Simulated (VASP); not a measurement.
Here is a VASP 6.6.1 calculation.

File INCAR:

```
PREC = Accurate
ENCUT = 520
EDIFF = 1E-7
ISMEAR = 0
SIGMA = 0.15
LREAL = False
LASPH = True
NELM = 60
ALGO = Normal
ISIF = 2
LWAVE = False
LCHARG = True
GGA = CA
LELF = True
LVHAR = True
NBANDS = 12
```

Contents of KPOINTS:

```
Automatic mesh
0
Gamma
  20 20 20
```

Contents of POSCAR:

```
Cd
1.0
   -0.9315645206      1.8631290412      1.8631290412
    1.8631290412     -0.9315645206      1.8631290412
    1.8631290412      1.8631290412     -0.9315645206
Cd
1
Direct
    0.0000000000      0.0000000000      0.0000000000
```

Potentials or basis: VASP PAW LDA potentials, release 64 (Cd).

Command:

```bash
$ cat potpaw_LDA.64/Cd/POTCAR > POTCAR
$ mpirun -np 1 vasp_std > vasp.out
```

Question: Estimate the pressure.

Answer: 4.6 GPa.

Question: What does it give for the band gap on the k mesh?

Answer: Zero (bands 6 and 7 overlap by 7.63 eV).

Caveat: the cell stands under pressure.

Cost: the LDA single point behind this needed 35 s of wall time on one MPI rank of Intel Xeon Platinum 8375C (Ice Lake). The host was shared with other jobs.
